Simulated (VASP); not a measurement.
# Cu12Cl in VASP: relaxation of the atoms with PBE

Aim: the relaxation of the atoms of Cu12Cl with PBE.

All numbers are computed with VASP 6.6.1; they aren't measurements. Logs are shortened: lines on timing, memory, paths and dates and some standing lists are left out, and cuts for length are marked.

### Step 1. The cell of the first run

The cell holds a slab with vacuum, 13 atoms: a = 5.132 Å, b = 5.132 Å, c = 19.622 Å, α = 90.00°, β = 90.00°, γ = 120.00°.

### Step 2. Relaxation of the atoms, PBE

INCAR

```
SYSTEM = Cu12Cl
PREC = Accurate ; ENCUT = 520
EDIFF = 1E-6 ; ISMEAR = 0
SIGMA = 0.1 ; LREAL = .FALSE.
LASPH = .TRUE. ; NELM = 100
ALGO = Normal ; ISIF = 2
LWAVE = .FALSE. ; LCHARG = .FALSE.
LDIPOL = .TRUE. ; IDIPOL = 3
DIPOL = 0.5 0.5 0.325 ; GGA = PE
IBRION = 2 ; NSW = 36
EDIFFG = -0.025 ; KPAR = 4
```

KPOINTS

```
Automatic mesh
0
G
  6 6 1
  0 0 0
```

POSCAR

```
Cu12Cl
1.0
    5.1319544695      0.0000000000      0.0000000000
   -2.5659772347      4.4444029416      0.0000000000
    0.0000000000      0.0000000000     19.6215699677
Cu Cl
12 1
Selective dynamics
Direct
    0.3333333333      0.1666666667      0.2038572860  F F F
    0.3333333333      0.6666666667      0.2038572860  F F F
    0.8333333333      0.1666666667      0.2038572860  F F F
    0.8333333333      0.6666666667      0.2038572860  F F F
    0.1666666667      0.3333333333      0.3088787987  F F F
    0.1666666667      0.8333333333      0.3088787987  F F F
    0.6666666667      0.3333333333      0.3088787987  F F F
    0.6666666667      0.8333333333      0.3088787987  F F F
    0.0000000000      0.0000000000      0.4139103028  F F F
    0.0000000000      0.5000000000      0.4139103028  F F F
    0.5000000000      0.0000000000      0.4139103028  F F F
    0.5000000000      0.5000000000      0.4139103028  F F F
    0.0000000000      0.1666666667      0.5164871304  F F T
```

Potentials or basis: VASP PAW PBE potentials, release 64 (Cu, Cl).

Launch:

```sh
cat potpaw_PBE.64/Cu/POTCAR potpaw_PBE.64/Cl/POTCAR > POTCAR
mpirun -np 4 vasp_std > vasp.out
```

OUTCAR:

```text
SYSTEM = Cu12Cl
   PREC = Accurate
   ENCUT = 520
   EDIFF = 1E-6
   ISMEAR = 0
   LREAL = .FALSE.
   LASPH = .TRUE.
   NELM = 100
   ISIF = 2
   GGA = PE
   IBRION = 2
   NSW = 36
   EDIFFG = -0.025

 ion  position               nearest neighbor table
   1  0.333  0.167  0.204-   5 2.54   6 2.54   7 2.54   2 2.57   2 2.57   4 2.57   4 2.57   3 2.57
                             3 2.57
   2  0.333  0.667  0.204-   6 2.54   5 2.54   8 2.54   1 2.57   1 2.57   3 2.57   3 2.57   4 2.57
                             4 2.57
   3  0.833  0.167  0.204-   7 2.54   8 2.54   5 2.54   4 2.57   4 2.57   2 2.57   2 2.57   1 2.57
                             1 2.57
   4  0.833  0.667  0.204-   8 2.54   7 2.54   6 2.54   3 2.57   3 2.57   1 2.57   1 2.57   2 2.57
                             2 2.57
   5  0.167  0.333  0.309-   1 2.54   2 2.54   3 2.54   9 2.54  12 2.54  10 2.54   6 2.57   6 2.57
                             8 2.57   8 2.57   7 2.57   7 2.57
   6  0.167  0.833  0.309-   2 2.54   1 2.54   4 2.54  10 2.54  11 2.54   9 2.54   5 2.57   5 2.57
                             7 2.57   7 2.57   8 2.57   8 2.57
   7  0.667  0.333  0.309-   3 2.54   4 2.54   1 2.54  11 2.54  10 2.54  12 2.54   8 2.57   8 2.57
                             6 2.57   6 2.57   5 2.57   5 2.57
   8  0.667  0.833  0.309-   4 2.54   3 2.54   2 2.54  12 2.54   9 2.54  11 2.54   7 2.57   7 2.57
                             5 2.57   5 2.57   6 2.57   6 2.57
   9  0.000  0.000  0.414-  13 2.19   5 2.54   8 2.54   6 2.54  10 2.57  10 2.57  12 2.57  12 2.57
                            11 2.57  11 2.57
  10  0.000  0.500  0.414-   6 2.54   7 2.54   5 2.54   9 2.57   9 2.57  11 2.57  11 2.57  12 2.57
                            12 2.57  13 2.64
  11  0.500  0.000  0.414-   7 2.54   6 2.54   8 2.54  12 2.57  12 2.57  10 2.57  10 2.57   9 2.57
                             9 2.57
  12  0.500  0.500  0.414-   8 2.54   5 2.54   7 2.54  11 2.57  11 2.57   9 2.57   9 2.57  10 2.57
                            10 2.57
  13  0.000  0.167  0.516-   9 2.19  10 2.64

  LATTYP: Found a hexagonal cell.
 ALAT       =     5.1319544695
 C/A-ratio  =     3.8234107657

  Lattice vectors:

 A1 = (   5.1319544695,   0.0000000000,   0.0000000000)
 A2 = (  -2.5659772347,   4.4444029416,   0.0000000000)
 A3 = (   0.0000000000,   0.0000000000,  19.6215699677)

Analysis of symmetry for initial positions (statically):
=====================================================================
 Subroutine PRICEL returns:
 Original cell was already a primitive cell.

 Routine SETGRP: Setting up the symmetry group for a
 hexagonal supercell.

 Subroutine GETGRP returns: Found  1 space group operations
 (whereof  1 operations were pure point group operations)
 out of a pool of 24 trial point group operations.

The static configuration has the point symmetry C_1 .

Analysis of symmetry for dynamics (positions and initial velocities):
=====================================================================
 Subroutine PRICEL returns:
 Original cell was already a primitive cell.

 Routine SETGRP: Setting up the symmetry group for a
 hexagonal supercell.

 Subroutine GETGRP returns: Found  1 space group operations
 (whereof  1 operations were pure point group operations)
 out of a pool of 24 trial point group operations.

The dynamic configuration has the point symmetry C_1 .

Analysis of constrained symmetry for selective dynamics:
=====================================================================
 Subroutine PRICEL returns:
 Original cell was already a primitive cell.

 Routine SETGRP: Setting up the symmetry group for a
 hexagonal supercell.

 Subroutine GETGRP returns: Found  1 space group operations
 (whereof  1 operations were pure point group operations)
 out of a pool of 24 trial point group operations.

The constrained configuration has the point symmetry C_1 .

 Subroutine INISYM returns: Found  1 space group operations
 (whereof  1 operations are pure point group operations),
 and found     1 'primitive' translations

----------------------------------------------------------------------------------------

                                     Primitive cell

  volume of cell :     447.5381

  direct lattice vectors                    reciprocal lattice vectors
     5.131954470  0.000000000  0.000000000     0.194857535  0.112501051  0.000000000
    -2.565977235  4.444402942  0.000000000     0.000000000  0.225002101  0.000000000
     0.000000000  0.000000000 19.621569968     0.000000000  0.000000000  0.050964321

  length of vectors
     5.131954470  5.131954469 19.621569968     0.225002101  0.225002101  0.050964321

  position of ions in fractional coordinates (direct lattice)
     0.333333333  0.166666667  0.203857286
     0.333333333  0.666666667  0.203857286
     0.833333333  0.166666667  0.203857286
     0.833333333  0.666666667  0.203857286
     0.166666667  0.333333333  0.308878799
     0.166666667  0.833333333  0.308878799
     0.666666667  0.333333333  0.308878799
     0.666666667  0.833333333  0.308878799
     0.000000000  0.000000000  0.413910303
     0.000000000  0.500000000  0.413910303
     0.500000000  0.000000000  0.413910303
     0.500000000  0.500000000  0.413910303
     0.000000000  0.166666667  0.516487130

  ion indices of the primitive-cell ions
   primitive index   ion index
                 1           1
                 2           2
                 3           3
                 4           4
                 5           5
                 6           6
                 7           7
                 8           8
                 9           9
                10          10
                11          11
                12          12
                13          13

----------------------------------------------------------------------------------------

 KPOINTS: Automatic mesh

Automatic generation of k-mesh.
 Grid dimensions read from file:
 generate k-points for:    6    6    1

 Generating k-lattice:

  Cartesian coordinates                     Fractional coordinates (reciprocal lattice)
     0.032476256  0.018750175  0.000000000     0.166666667  0.000000000  0.000000000
     0.000000000  0.037500350  0.000000000     0.000000000  0.166666667  0.000000000
     0.000000000  0.000000000  0.050964321     0.000000000  0.000000000  1.000000000

  Length of vectors
     0.037500350  0.037500350  0.050964321

  Shift w.r.t. Gamma in fractional coordinates (k-lattice)
     0.000000000  0.000000000  0.000000000

 Subroutine IBZKPT returns following result:
 ===========================================

 Found     20 irreducible k-points:

 Following reciprocal coordinates:
            Coordinates               Weight
  0.000000  0.000000  0.000000      1.000000
  0.166667 -0.000000  0.000000      2.000000
  0.000000  0.166667  0.000000      2.000000
 -0.166667  0.166667  0.000000      2.000000
  0.333333 -0.000000  0.000000      2.000000
  0.000000  0.333333  0.000000      2.000000
[... 12 lines left out ...]
  0.500000 -0.166667  0.000000      2.000000
  0.333333  0.333333  0.000000      2.000000
   k-points           NKPTS =     20   k-points in BZ     NKDIM =     20   number of bands    NBANDS=     83
   number of dos      NEDOS =    301   number of ions     NIONS =     13
   total plane-waves  NPLWV = 240000
   dimension x,y,z NGX =    40 NGY =   40 NGZ =  150
   dimension x,y,z NGXF=    80 NGYF=   80 NGZF=  300
   ions per type =              12   1
   NGX,Y,Z   is equivalent  to a cutoff of  12.96, 12.96, 12.71 a.u.
   NGXF,Y,Z  is equivalent  to a cutoff of  25.92, 25.92, 25.42 a.u.
 SYSTEM =  Cu12Cl
   PREC   = accura    normal or accurate (medium, high low for compatibility)
   ISTART =      0    job   : 0-new  1-cont  2-samecut
   ICHARG =      2    charge: 1-file 2-atom 10-const
   ISPIN  =      1    spin polarized calculation?
   LNONCOLLINEAR =      F non collinear calculations
   LSORBIT =      F    spin-orbit coupling
   LASPH  =      T    aspherical Exc in radial PAW
   ENCUT  =  520.0 eV  38.22 Ry    6.18 a.u.   9.54  9.54 36.48*2*pi/ulx,y,z
   NELM   =    100;   NELMIN=  2; NELMDL= -5     # of ELM steps
   EDIFF  = 0.1E-05   stopping-criterion for ELM
   LREAL  =      F    real-space projection
   EDIFFG = -.3E-01   stopping-criterion for IOM
   NSW    =     36    number of steps for IOM
   IBRION =      2    ionic relax: 0-MD 1-quasi-New 2-CG
   NFREE  =      1    steps in history (QN), initial steepest desc. (CG)
   ISIF   =      2    stress and relaxation
   ISYM   =      2    0-nonsym 1-usesym 2-fastsym
   POTIM  = 0.5000    time-step for ionic-motion
   TEBEG  =    0.0;   TEEND  =   0.0 temperature during run
   PSTRESS=    0.0 pullay stress
   NELECT =     139.0000    total number of electrons
   NUPDOWN=      -1.0000    fix difference up-down
   EMIN   =  10.00;   EMAX   =-10.00  energy-range for DOS
   EFERMI =   0.00;   METHOD = LEGACY
   ISMEAR =     0;   SIGMA  =   0.10  broadening in eV -4-tet -1-fermi 0-gaus
   EFERMI_NEDOS =   21; number of points for ismear=-14 and -15
   IALGO  =     38    algorithm
   IMIX   =      4    mixing-type and parameters
     AMIX     =   0.40;   BMIX     =  1.00
     AMIX_MAG =   1.60;   BMIX_MAG =  1.00
  volume/ion in A,a.u.               =      34.43       232.32
  Fermi-wavevector in a.u.,A,eV,Ry     =   1.108672  2.095086 16.723652  1.229154
  Thomas-Fermi vector in A             =   2.245202
   LORBIT       =      0    0 simple, 1 ext, 2 COOP (PROOUT), +10 PAW based schemes
   GGA     = PE    functional components
   LHFCALC =     F    Hartree Fock is set to
   AEXX    =    0.0000 exact exchange contribution
   IVDW    =     0    specifies the selected vdW correction
   LEPSILON=     F    determine dielectric tensor
   LRPA    =     F    only Hartree local field effects (RPA)
 conjugate gradient relaxation of ions
 non-spin polarized calculation
 Gauss-broadening in eV      SIGMA  =   0.10
  energy-cutoff  :      520.00
  volume of cell :      447.54
 maximum number of plane-waves:     12109
 NGX is ok and might be reduce to    40

 dipolmoment           0.000000      0.000000     -0.000013 electrons x Angstroem

--------------------------------------- Ionic step        1  -------------------------------------------

 number of electron     139.0000026 magnetization

 Free energy of the ion-electron system (eV)
  ---------------------------------------------------
  ext. energy  EPLUGINS =         0.00000000
  ---------------------------------------------------
  free energy    TOTEN  =       -44.26180583 eV

  energy without entropy =      -44.21606797  energy(sigma->0) =      -44.23893690

------------------------ aborting loop because EDIFF is reached ----------------------------------------

  FORCE on cell =-STRESS in cart. coord.  units (eV):
  Direction    XX          YY          ZZ          XY          YZ          ZX
  --------------------------------------------------------------------------------------
  -------------------------------------------------------------------------------------
  Total       -2.1397189     -1.8616329      1.0307408     -0.2725352      0.8328870     -0.4913578
  in kB       -7.6601509     -6.6646085      3.6900315     -0.9756705      2.9817187     -1.7590512
  external PRESSURE =      -3.5449093 kB  Pullay stress =       0.0000000 kB
[... 81 lines left out ...]
--------------------------------------- Ionic step        3  -------------------------------------------

 number of electron     139.0000026 magnetization

 dipolmoment           0.000000      0.000000      0.114900 electrons x Angstroem

 Free energy of the ion-electron system (eV)
  ---------------------------------------------------
  ext. energy  EPLUGINS =         0.00000000
  ---------------------------------------------------
  free energy    TOTEN  =       -44.26249052 eV

  energy without entropy =      -44.21672136  energy(sigma->0) =      -44.23960594

 E-fermi :  -0.7078     XC(G=0):  -5.3733

 val. band max:       -0.7082351464   @ k =   0.0000   0.1667   0.0000
 cond. band min:      -0.6939963472   @ k =   0.0000   0.3333   0.0000
 fundamental gap:      0.0142387992
 Fermi energy:        -0.7077911340

 k-point     1 :       0.0000    0.0000    0.0000
  band No.  band energies     occupation
      1     -15.8699      2.00000
      2      -9.2918      2.00000
      3      -7.3596      2.00000
      4      -5.9186      2.00000
      5      -5.5098      2.00000
      6      -5.4349      2.00000
[... 1669 lines left out ...]
     80       4.3345      0.00000
     81       5.2713      0.00000
 [bands above 81 left out]

------------------------ aborting loop because EDIFF is reached ----------------------------------------

 vacuum level on the upper side and lower side of the slab       (xc-potential included)         0.247        -0.667

  FORCE on cell =-STRESS in cart. coord.  units (eV):
  Direction    XX          YY          ZZ          XY          YZ          ZX
  --------------------------------------------------------------------------------------
  -------------------------------------------------------------------------------------
  Total       -2.1823089     -1.9266730      0.7717398     -0.2528681      0.7764469     -0.4584953
  in kB       -7.8126224     -6.8974509      2.7628132     -0.9052626      2.7796642     -1.6414039
  external PRESSURE =      -3.9824200 kB  Pullay stress =       0.0000000 kB
[... 28 lines left out ...]
  FREE ENERGIE OF THE ION-ELECTRON SYSTEM (eV)
  ---------------------------------------------------
  free  energy   TOTEN  =       -44.2624905228 eV

  energy  without entropy=      -44.2167213633  energy(sigma->0) =      -44.23960594

 reached required accuracy - stopping structural energy minimisation

 vacuum level on the upper side and lower side of the slab         4.815         3.872
```

It took 10 min on 4 MPI ranks of Intel Xeon 6975P-C (Granite Rapids), shared host; peak memory 0.92 GiB.

Results:

| Property | Result |
| --- | --- |
| Free energy | -44.2625 eV |
| Energy gained by relaxing | 0.1 meV/atom |
| Ionic steps | 3 |
| Band gap on the k mesh | zero (an odd number of electrons rules out a gap without spin polarisation) |

Step by step:
| step | energy change (eV) | largest force on free atoms (eV/Å) | pressure (GPa) |
| --- | --- | --- | --- |
| 1 | 0.0000 | 0.1103 | -0.35 |
| 2 | -0.0005 | 0.0653 | -0.36 |
| 3 | -0.0007 | 0.0013 | -0.40 |

Final structure:
```
CELL_PARAMETERS angstrom
5.13195 0.00000 0.00000
-2.56598 4.44440 0.00000
0.00000 0.00000 19.62157
ATOMIC_POSITIONS crystal
Cu 0.33333 0.16667 0.20386
Cu 0.33333 0.66667 0.20386
Cu 0.83333 0.16667 0.20386
Cu 0.83333 0.66667 0.20386
Cu 0.16667 0.33333 0.30888
Cu 0.16667 0.83333 0.30888
Cu 0.66667 0.33333 0.30888
Cu 0.66667 0.83333 0.30888
Cu 0.00000 0.00000 0.41391
Cu 0.00000 0.50000 0.41391
Cu 0.50000 0.00000 0.41391
Cu 0.50000 0.50000 0.41391
Cl 0.00000 0.16667 0.51715
```

Levels at points of the mesh, in eV from the Fermi level:
```tsv
k point	band 67	band 68	band 69	band 70	band 71	band 72	band 73	band 74
(0.00, 0.00, 0.00)	-0.88	0.04	0.08	0.16	0.76	1.14	1.26	1.41
(0.50, 0.00, 0.00)	-1.31	-1.03	-0.02	0.04	0.67	0.85	1.29	1.59
(0.00, 0.50, 0.00)	-1.31	-0.93	-0.01	0.03	0.74	0.84	1.31	1.54
(0.50, 0.50, 0.00)	-1.31	-0.92	-0.02	0.03	0.74	0.85	1.31	1.53
```
